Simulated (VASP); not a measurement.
# Rb3NbO4 (P1) in VASP: single point with PBEsol

Aim: the single point of Rb3NbO4 with PBEsol.

Everything below comes from runs of VASP 6.6.1. Logs are shortened: lines on timing, memory, paths and dates and some standing lists are left out, and cuts for length are marked.

## Step 1: The cell of the first run

The typed cell holds 8 atoms: a = 6.977 Å, b = 6.978 Å, c = 6.980 Å, α = 90.14°, β = 90.41°, γ = 90.16°.

## Step 2: Single point, PBEsol

INCAR

```
SYSTEM = Rb3NbO4
PREC = Accurate ; ENCUT = 600
EDIFF = 1E-6 ; ISMEAR = -1
SIGMA = 0.05 ; LREAL = .False.
LASPH = .True. ; NELM = 120
ALGO = Normal ; ISIF = 2
LWAVE = .False. ; LCHARG = .False.
GGA = PS ; NBANDS = 42
GGA_COMPAT = .False.
```

KPOINTS

```
regular mesh
0
Gamma
  4 4 4
  0 0 0
```

POSCAR

```
Rb3NbO4
1.0
    6.9769692892     -0.0100358141     -0.0249926375
   -0.0100535886      6.9780724588     -0.0086973907
   -0.0251786553     -0.0087432379      6.9799725980
Rb Nb O
3 1 4
Direct
   -0.0020654804      0.0017921883      0.5016305620
   -0.0023099389      0.5011935240      0.0018371485
    0.4975864074      0.0018730698      0.0019103222
   -0.0024400332      0.0011289015      0.0015979116
    0.1515840052      0.1548814121      0.1555668285
    0.1501942277      0.8479257941      0.8486735751
    0.8439824940      0.1540902041      0.8479969675
    0.8445675683      0.8478806527      0.1542329610
```

Potentials or basis: VASP PAW PBE potentials, release 64 (Rb_sv, Nb_sv, O).

Run with:

```console
cat potpaw_PBE.64/Rb_sv/POTCAR potpaw_PBE.64/Nb_sv/POTCAR potpaw_PBE.64/O/POTCAR > POTCAR
mpirun -np 1 vasp_std > vasp.out
```

OUTCAR:

```text
SYSTEM = Rb3NbO4
   PREC = Accurate
   ENCUT = 600
   EDIFF = 1E-6
   ISMEAR = -1
   LREAL = .False.
   LASPH = .True.
   NELM = 120
   ISIF = 2
   GGA = PS

 ion  position               nearest neighbor table
   1  0.998  0.002  0.502-   8 2.85   6 2.85   7 2.86   5 2.86   4 3.49   4 3.49   3 4.92   3 4.92
                             2 4.93   2 4.93   2 4.94   2 4.95   3 4.95   3 4.96
   2  0.998  0.501  0.002-   7 2.85   6 2.85   8 2.85   5 2.86   4 3.49   4 3.49   3 4.92   1 4.93
                             3 4.93   1 4.93   3 4.94   1 4.94   3 4.94   1 4.95
   3  0.498  0.002  0.002-   6 2.85   8 2.85   7 2.86   5 2.86   4 3.49   4 3.49   1 4.92   1 4.92
                             2 4.92   2 4.93   2 4.94   2 4.94   1 4.95   1 4.96
   4  0.998  0.001  0.002-   5 1.85   7 1.85   8 1.85   6 1.85   3 3.49   2 3.49   3 3.49   2 3.49
                             1 3.49   1 3.49
   5  0.152  0.155  0.156-   4 1.85   2 2.86   3 2.86   1 2.86
   6  0.150  0.848  0.849-   4 1.85   3 2.85   1 2.85   2 2.85
   7  0.844  0.154  0.848-   4 1.85   2 2.85   3 2.86   1 2.86
   8  0.845  0.848  0.154-   4 1.85   1 2.85   3 2.85   2 2.85

  LATTYP: Found a triclinic cell.
 ALAT       =     9.8819234698
 B/A-ratio  =     0.7061464443
 C/A-ratio  =     1.0022871589
 COS(alpha) =     0.0002675481
 COS(beta)  =     0.5011184502
 COS(gamma) =     0.7081760721

  Lattice vectors:

 A1 = (   6.9870228778,  -6.9881082729,  -0.0162952468)
 A2 = (   0.0100535886,  -6.9780724588,   0.0086973907)
 A3 = (   7.0021479445,  -0.0012925762,  -7.0049652355)

Analysis of symmetry for initial positions (statically):
=====================================================================
 Subroutine PRICEL returns:
 Original cell was already a primitive cell.

 Routine SETGRP: Setting up the symmetry group for a
 triclinic supercell.

 Subroutine GETGRP returns: Found  1 space group operations
 (whereof  1 operations were pure point group operations)
 out of a pool of  2 trial point group operations.

The static configuration has the point symmetry C_1 .

Analysis of symmetry for dynamics (positions and initial velocities):
=====================================================================
 Subroutine PRICEL returns:
 Original cell was already a primitive cell.

 Routine SETGRP: Setting up the symmetry group for a
 triclinic supercell.

 Subroutine GETGRP returns: Found  1 space group operations
 (whereof  1 operations were pure point group operations)
 out of a pool of  2 trial point group operations.

The dynamic configuration has the point symmetry C_1 .

 Subroutine INISYM returns: Found  1 space group operations
 (whereof  1 operations are pure point group operations),
 and found     1 'primitive' translations

----------------------------------------------------------------------------------------

                                     Primitive cell

  volume of cell :     339.8199

  direct lattice vectors                    reciprocal lattice vectors
     6.976969289 -0.010035814 -0.024992638     0.143330860  0.000207147  0.000517293
    -0.010053589  6.978072459 -0.008697391     0.000206781  0.143306572  0.000180254
    -0.025178655 -0.008743238  6.979972598     0.000513471  0.000179309  0.143269115

  length of vectors
     6.977021271  6.978085121  6.980023487     0.143331943  0.143306835  0.143270147

  position of ions in fractional coordinates (direct lattice)
     0.997934520  0.001792188  0.501630562
     0.997690061  0.501193524  0.001837149
     0.497586407  0.001873070  0.001910322
     0.997559967  0.001128902  0.001597912
     0.151584005  0.154881412  0.155566828
     0.150194228  0.847925794  0.848673575
     0.843982494  0.154090204  0.847996968
     0.844567568  0.847880653  0.154232961

  ion indices of the primitive-cell ions
   primitive index   ion index
                 1           1
                 2           2
                 3           3
                 4           4
                 5           5
                 6           6
                 7           7
                 8           8

----------------------------------------------------------------------------------------

 KPOINTS: regular mesh

Automatic generation of k-mesh.
 Grid dimensions read from file:
 generate k-points for:    4    4    4

 Generating k-lattice:

  Cartesian coordinates                     Fractional coordinates (reciprocal lattice)
     0.035832715  0.000051787  0.000129323     0.250000000 -0.000000000 -0.000000000
     0.000051695  0.035826643  0.000045064    -0.000000000  0.250000000  0.000000000
     0.000128368  0.000044827  0.035817279    -0.000000000 -0.000000000  0.250000000

  Length of vectors
     0.035832986  0.035826709  0.035817537

  Shift w.r.t. Gamma in fractional coordinates (k-lattice)
     0.000000000  0.000000000  0.000000000

 Subroutine IBZKPT returns following result:
 ===========================================

 Found     36 irreducible k-points:

 Following reciprocal coordinates:
            Coordinates               Weight
  0.000000  0.000000  0.000000      1.000000
  0.250000  0.000000  0.000000      2.000000
  0.500000  0.000000  0.000000      1.000000
 -0.000000  0.250000  0.000000      2.000000
  0.250000  0.250000  0.000000      2.000000
  0.500000  0.250000  0.000000      2.000000
[... 16 lines left out ...]
 -0.000000 -0.250000  0.250000      2.000000
  0.250000 -0.250000  0.250000      2.000000
 [... further k-points ...]
   k-points           NKPTS =     36   k-points in BZ     NKDIM =     36   number of bands    NBANDS=     42
   number of dos      NEDOS =    301   number of ions     NIONS =      8
   total plane-waves  NPLWV = 175616
   dimension x,y,z NGX =    56 NGY =   56 NGZ =   56
   dimension x,y,z NGXF=   112 NGYF=  112 NGZF=  112
   ions per type =               3   1   4
   NGX,Y,Z   is equivalent  to a cutoff of  13.34, 13.34, 13.34 a.u.
   NGXF,Y,Z  is equivalent  to a cutoff of  26.69, 26.68, 26.68 a.u.
 SYSTEM =  Rb3NbO4
   PREC   = accura    normal or accurate (medium, high low for compatibility)
   ISTART =      0    job   : 0-new  1-cont  2-samecut
   ICHARG =      2    charge: 1-file 2-atom 10-const
   ISPIN  =      1    spin polarized calculation?
   LNONCOLLINEAR =      F non collinear calculations
   LSORBIT =      F    spin-orbit coupling
   LASPH  =      T    aspherical Exc in radial PAW
   ENCUT  =  600.0 eV  44.10 Ry    6.64 a.u.  13.93 13.94 13.94*2*pi/ulx,y,z
   NELM   =    120;   NELMIN=  2; NELMDL= -5     # of ELM steps
   EDIFF  = 0.1E-05   stopping-criterion for ELM
   LREAL  =      F    real-space projection
   EDIFFG = 0.1E-04   stopping-criterion for IOM
   NSW    =      0    number of steps for IOM
   IBRION =     -1    ionic relax: 0-MD 1-quasi-New 2-CG
   NFREE  =      0    steps in history (QN), initial steepest desc. (CG)
   ISIF   =      2    stress and relaxation
   ISYM   =      2    0-nonsym 1-usesym 2-fastsym
   POTIM  = 0.5000    time-step for ionic-motion
   TEBEG  =    0.0;   TEEND  =   0.0 temperature during run
   PSTRESS=    0.0 pullay stress
   NELECT =      64.0000    total number of electrons
   NUPDOWN=      -1.0000    fix difference up-down
   EMIN   =  10.00;   EMAX   =-10.00  energy-range for DOS
   EFERMI =   0.00;   METHOD = LEGACY
   ISMEAR =    -1;   SIGMA  =   0.05  broadening in eV -4-tet -1-fermi 0-gaus
   EFERMI_NEDOS =   21; number of points for ismear=-14 and -15
   IALGO  =     38    algorithm
   IMIX   =      4    mixing-type and parameters
     AMIX     =   0.40;   BMIX     =  1.00
     AMIX_MAG =   1.60;   BMIX_MAG =  1.00
  volume/ion in A,a.u.               =      42.48       286.65
  Fermi-wavevector in a.u.,A,eV,Ry     =   0.938394  1.773308 11.981063  0.880583
  Thomas-Fermi vector in A             =   2.065601
   LORBIT       =      0    0 simple, 1 ext, 2 COOP (PROOUT), +10 PAW based schemes
   GGA     = PS    functional components
   LHFCALC =     F    Hartree Fock is set to
   AEXX    =    0.0000 exact exchange contribution
   IVDW    =     0    specifies the selected vdW correction
   LEPSILON=     F    determine dielectric tensor
   LRPA    =     F    only Hartree local field effects (RPA)
 non-spin polarized calculation
  energy-cutoff  :      600.00
  volume of cell :      339.82
 maximum number of plane-waves:     11368
   NGX = 27   NGY = 27   NGZ = 27

 number of electron      63.9999999 magnetization

 Free energy of the ion-electron system (eV)
  ---------------------------------------------------
  ext. energy  EPLUGINS =         0.00000000
  ---------------------------------------------------
  free energy    TOTEN  =       -51.68981516 eV

  energy without entropy =      -51.68981516  energy(sigma->0) =      -51.68981516

 E-fermi :  -1.2181     XC(G=0):  -5.3229

 val. band max:       -2.4507583383   @ k =   0.0000   0.0000   0.0000
 cond. band min:       0.9390602984   @ k =   0.0000   0.0000   0.0000
 fundamental gap:      3.3898186367
 Fermi energy:        -1.2180991021

 k-point     1 :       0.0000    0.0000    0.0000
  band No.  band energies     occupation
      1     -55.0858      2.00000
      2     -31.5517      2.00000
      3     -31.5516      2.00000
      4     -31.5513      2.00000
      5     -27.2148      2.00000
      6     -27.2036      2.00000
[... 34 lines left out ...]
     41       4.3646      0.00000
     42       4.7951      0.00000

 k-point     2 :       0.2500    0.0000    0.0000
  band No.  band energies     occupation
      1     -55.0858      2.00000
      2     -31.5519      2.00000
      3     -31.5516      2.00000
      4     -31.5513      2.00000
      5     -27.2132      2.00000
      6     -27.2036      2.00000
[... 34 lines left out ...]
     41       4.3921      0.00000
     42       5.1008      0.00000

 k-point     3 :       0.5000    0.0000    0.0000
  band No.  band energies     occupation
      1     -55.0858      2.00000
      2     -31.5522      2.00000
      3     -31.5516      2.00000
      4     -31.5514      2.00000
      5     -27.2115      2.00000
      6     -27.2034      2.00000
[... 34 lines left out ...]
     41       4.4135      0.00000
     42       5.4745      0.00000

 k-point     4 :      -0.0000    0.2500    0.0000
  band No.  band energies     occupation
      1     -55.0858      2.00000
      2     -31.5519      2.00000
      3     -31.5516      2.00000
      4     -31.5513      2.00000
      5     -27.2131      2.00000
      6     -27.2037      2.00000
[... 844 lines left out ...]
     41       4.3150      0.00000
     42       4.4749      0.00000

 k-point    23 :      -0.0000   -0.2500    0.2500
  band No.  band energies     occupation
      1     -55.0858      2.00000
      2     -31.5519      2.00000
      3     -31.5518      2.00000
      4     -31.5514      2.00000
      5     -27.2111      2.00000
      6     -27.2042      2.00000
[... 34 lines left out ...]
     41       4.2781      0.00000
     42       5.2367      0.00000

 k-point    24 :       0.2500   -0.2500    0.2500
  band No.  band energies     occupation
      1     -55.0858      2.00000
      2     -31.5520      2.00000
      3     -31.5519      2.00000
      4     -31.5516      2.00000
      5     -27.2097      2.00000
      6     -27.2042      2.00000
[... 34 lines left out ...]
     41       4.3345      0.00000
     42       4.9173      0.00000

 [... further k-points ...]

------------------------ aborting loop because EDIFF is reached ----------------------------------------

  FORCE on cell =-STRESS in cart. coord.  units (eV):
  Direction    XX          YY          ZZ          XY          YZ          ZX
  --------------------------------------------------------------------------------------
  -------------------------------------------------------------------------------------
  Total        0.0362416      0.0268887      0.0077459      0.0102980      0.0093768      0.0294056
  in kB        0.1708714      0.1267744      0.0365203      0.0485528      0.0442094      0.1386410
  external PRESSURE =       0.1113887 kB  Pullay stress =       0.0000000 kB

 VOLUME and BASIS-vectors are now :
 -----------------------------------------------------------------------------
  energy-cutoff  :      600.00
  volume of cell :      339.82
      direct lattice vectors                 reciprocal lattice vectors
     6.976969289 -0.010035814 -0.024992638     0.143330860  0.000207147  0.000517293
    -0.010053589  6.978072459 -0.008697391     0.000206781  0.143306572  0.000180254
    -0.025178655 -0.008743238  6.979972598     0.000513471  0.000179309  0.143269115

 POSITION                                       TOTAL-FORCE (eV/Angst)
 -----------------------------------------------------------------------------------
      6.94991     -0.00189      3.47641        -0.000469      0.000347     -0.000187
      6.95577      3.48734     -0.01647         0.000592     -0.000202      0.000265
      3.47158      0.00806      0.00088        -0.000026      0.000050     -0.000012
      6.95989     -0.00215     -0.01379         0.000241     -0.000451     -0.000105
      1.05212      1.07789      1.08072         0.013869      0.014252      0.013821
      1.01801      5.90796      5.91259         0.014940     -0.014838     -0.013992
      5.86554      1.05937      5.89656        -0.014838      0.015178     -0.014468
      5.88011      5.90675      1.04806        -0.014309     -0.014336      0.014677
 -----------------------------------------------------------------------------------
    total drift:                                0.000007      0.000177     -0.000258

  FREE ENERGIE OF THE ION-ELECTRON SYSTEM (eV)
  ---------------------------------------------------
  free  energy   TOTEN  =       -51.6898151581 eV

  energy  without entropy=      -51.6898151580  energy(sigma->0) =      -51.68981516
```

Wall time 21 min (1 thread of Intel Xeon 8259CL, shared host); peak memory 0.8 GiB.

What came out:

```yaml
Free_energy: -51.6898 eV
Pressure: 0.0 GPa
Largest_force: 0.026 eV/Å
Band_gap_on_the_k_mesh: 3.39 eV
```

Forces in eV/Å, atoms in the order of the input:
```
Rb   0.000  0.000  0.000
Rb   0.001  0.000  0.000
Rb   0.000  0.000  0.000
Nb   0.000  0.000  0.000
O    0.014  0.014  0.014
O    0.015 -0.015 -0.014
O   -0.015  0.015 -0.014
O   -0.014 -0.014  0.015
```

Caveat: the PAW data sets were made with another functional, which shifts forces and pressure a little.
